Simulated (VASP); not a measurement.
A run of VASP 6.6.1 is set up as follows.

INCAR

```
PREC     = Accurate       # precision mode
ENCUT    = 520            # plane-wave cutoff, eV
EDIFF    = 1E-6           # SCF threshold, eV
ISMEAR   = -1             # smearing method
SIGMA    = 0.1            # smearing width, eV
LREAL    = False          # projectors in reciprocal space
LASPH    = True           # aspherical terms in the spheres
NELM     = 60             # most SCF steps
ALGO     = Normal         # electronic algorithm
ISIF     = 2              # what is computed and relaxed
LWAVE    = False          # write WAVECAR
LCHARG   = True           # write CHGCAR
LDIPOL   = True         
IDIPOL   = 3            
DIPOL    = 0.5 0.5 0.500
GGA      = PE             # functional
LELF     = True           # ELF
LVHAR    = True         
LVACPOTAV= True         
NBANDS   = 28             # bands
```

Contents of KPOINTS:

```
regular mesh
0
Gamma
  13 13 1
```

POSCAR

```
Mo
1.0
    2.7373676503      0.0000000000      0.0000000000
   -0.9124558834      2.5808149708      0.0000000000
    0.0000000000      0.0000000000     20.4701000000
Mo
3
Direct
    0.0000000000      0.0000000000      0.3947668573
    0.5000000000      0.5000000000      0.4999999978
    0.0000000000      0.0000000000      0.6052331450
```

Potentials or basis: VASP PAW PBE potentials, release 64 (Mo_sv).

Run with:

```bash
$ cat potpaw_PBE.64/Mo_sv/POTCAR > POTCAR
$ mpirun -np 1 vasp_std > vasp.out
```

What does it give for the largest force?

0.027 eV/Å.

What does it give for the band gap on the k mesh?

Zero (bands 21 and 22 overlap by 2.00 eV).

Forces on the atoms (eV/Å):
```
Mo   0.000  0.000 -0.027
Mo   0.000  0.000  0.000
Mo   0.000  0.000  0.027
```

The PBE single point behind this (3 atoms in its input) took 3.8 min of wall time on one MPI rank of AMD EPYC 9R14 (Zen 4). The host was shared with other jobs.
